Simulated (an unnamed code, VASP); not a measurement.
## AlBN: VASP beside the unnamed code

```
CELL_PARAMETERS angstrom
3.35016 0.00000 0.00000
-1.67508 2.90133 0.00000
0.00000 0.00000 8.38966
ATOMIC_POSITIONS crystal
Al 0.00000 0.00000 0.75221
Al 0.00000 0.00000 0.24779
B 0.00000 0.00000 0.50000
B 0.00000 0.00000 0.00000
N 0.33333 0.66667 0.50000
N 0.66667 0.33333 0.50000
```

Alike in both runs: functional PBE; k mesh 6 × 6 × 4; occupations gaussian, width 0.1 eV; no spin polarisation.

The unnamed code relaxed the structure, and its values are those at the end. VASP's run is a single point on that final structure, the one shown.

|  | VASP | unnamed code |
| --- | --- | --- |
| version | VASP 6.6.1 | unnamed code |
| potentials or method | VASP PAW PBE potentials, release 64 (Al, B, N) | scalar-relativistic, plane waves, PAW |
| plane-wave cutoff (eV) | 520 | 420 |
| valence electrons in the cell | 22 | 22 |

The unnamed code gave:

- gap on the k mesh at the Fermi level (eV): none
- pressure (GPa): 0.1
- rms of the force components (eV/Å): 0.008

What did VASP give for the same quantities?

gap on the k mesh at the Fermi level (eV): none; pressure (GPa): 0.1; rms of the force components (eV/Å): 0.007.

A gap of «none» marks a metal or a gap that the smearing closes.

The k mesh is coarse, so the values compare programs but aren't converged.

Cost of the runs:

- unnamed code: 211 s of wall time on 1 thread of an Arm Neoverse N1, started by `dft run input.yaml --threads 1 --pin off --max-ram 2560MiB --backend cpu --events-out ev --progress --plain --runs-dir out`.

Each run was timed once on a shared host, so it is rough. The unnamed code's time covers its whole relaxation, of 29 steps. The unnamed code was a development build.
